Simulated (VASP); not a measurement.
Wanted: the native input for a VASP 6.6.1 run.

```
Task                   : single point
Functional             : r2SCAN
Potentials or basis    : VASP PAW PBE potentials, release 64 (Si, O, Mg_sv)
Cutoff                 : 920 eV
k mesh                 : 6 × 6 × 6
Occupations            : fermi-dirac, width 0.02 eV
Spin                   : no spin polarisation
Dipole correction      : no
Further INCAR settings : ALGO = Normal; EDIFF = 1e-06; NBANDS = 28
```

Mg3SiO:

```xyz
5
Lattice="4.2251 0.0000 0.0000 0.0000 4.2251 0.0000 0.0000 0.0000 4.2251" Properties=species:S:1:pos:R:3 pbc="T T T"
Si    0.0000    0.0000    0.0000
O     2.1125    2.1125    2.1125
Mg    2.1125    2.1125    0.0000
Mg    2.1125    0.0000    2.1125
Mg    0.0000    2.1125    2.1125
```

One way to write it, as run:

POSCAR

```
Mg3SiO
1.0
    4.2250593667      0.0000000000      0.0000000000
    0.0000000000      4.2250593667      0.0000000000
    0.0000000000      0.0000000000      4.2250593667
Si O Mg
1 1 3
Direct
    0.0000000000      0.0000000000      0.0000000000
    0.5000000000      0.5000000000      0.5000000000
    0.5000000000      0.5000000000      0.0000000000
    0.5000000000      0.0000000000      0.5000000000
    0.0000000000      0.5000000000      0.5000000000
```

INCAR.step1

```
ALGO = Normal
EDIFF = 1E-5
ENCUT = 920
GGA = PE
GGA_COMPAT = False
ISMEAR = -1
LASPH = True
LCHARG = False
LREAL = False
LWAVE = True
NBANDS = 28
NELM = 120
PREC = Accurate
SIGMA = 0.02
```

INCAR.step2

```
ALGO = Normal
EDIFF = 1E-6
ENCUT = 920
GGA_COMPAT = False
ISIF = 2
ISMEAR = -1
ISTART = 1
LASPH = True
LCHARG = False
LMIXTAU = True
LREAL = False
LWAVE = False
METAGGA = R2SCAN
NBANDS = 28
NELM = 120
PREC = Accurate
SIGMA = 0.02
```

KPOINTS

```
k-points
0
Gamma
  6 6 6
```

Potentials or basis: VASP PAW PBE potentials, release 64 (Si, O, Mg_sv).

Command:

```bash
$ cat potpaw_PBE.64/Si/POTCAR potpaw_PBE.64/O/POTCAR potpaw_PBE.64/Mg_sv/POTCAR > POTCAR
$ cp INCAR.step1 INCAR
$ mpirun -np 1 vasp_std > vasp.out
$ cp INCAR.step2 INCAR
$ mpirun -np 1 vasp_std > vasp.out
```

It gave:

```yaml
Pressure: -2.3 GPa
Band_gap_on_the_k_mesh: 0.29 eV
```

Caveat: semilocal functionals underestimate gaps, and a narrow one can read as zero; the PAW data sets were made with another functional, which shifts forces and pressure a little.

It took 2.8 min on 1 thread of Intel(R) Xeon(R) 6975P-C (Granite Rapids) (shared host), peak memory 0.34 GiB.
